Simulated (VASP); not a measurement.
A run of VASP 6.6.1:

Contents of INCAR:

```
PREC     = Accurate       # precision mode
ENCUT    = 520            # plane-wave cutoff, eV
EDIFF    = 1E-6           # SCF threshold, eV
ISMEAR   = -1             # smearing method
SIGMA    = 0.02           # smearing width, eV
LREAL    = F              # projectors in reciprocal space
LASPH    = T              # aspherical terms in the spheres
NELM     = 80             # most SCF steps
ALGO     = Normal         # electronic algorithm
ISIF     = 2              # what is computed and relaxed
LWAVE    = F              # write WAVECAR
LCHARG   = T              # write CHGCAR
LDIPOL   = T            
IDIPOL   = 3            
DIPOL    = 0.5 0.5 0.302
GGA      = CA             # functional
LELF     = T              # ELF
LVHAR    = T            
LVACPOTAV= T            
NBANDS   = 19             # bands
```

The input KPOINTS:

```
regular mesh
0
Gamma
  12 12 1
```

File POSCAR:

```
CrSeS
1.0
    3.1546734031      0.0000000000      0.0000000000
   -1.5773367015      2.7320273078      0.0000000000
    0.0000000000      0.0000000000     29.8097977360
Cr S Se
1 1 1
Direct
    0.0000000000      0.0000000000      0.3046117854
    0.3333333333      0.6666666667      0.3508380455
    0.6666666667      0.3333333333      0.2502926447
```

Potentials or basis: VASP PAW LDA potentials, release 64 (Cr_pv, S, Se).

Run with:

```sh
$ cat potpaw_LDA.64/Cr_pv/POTCAR potpaw_LDA.64/S/POTCAR potpaw_LDA.64/Se/POTCAR > POTCAR
$ mpirun -np 1 vasp_std > vasp.out
```

Hardware: 1 thread of Intel(R) Xeon(R) Platinum 8488C (Sapphire Rapids), with other jobs on the host.

Question: How long does it take, and how much memory?

Answer: Run time: 3 min on 1 thread of Intel(R) Xeon(R) Platinum 8488C (Sapphire Rapids) (shared host), peak memory 0.33 GiB. Counts: scf iterations 26, k points 19.
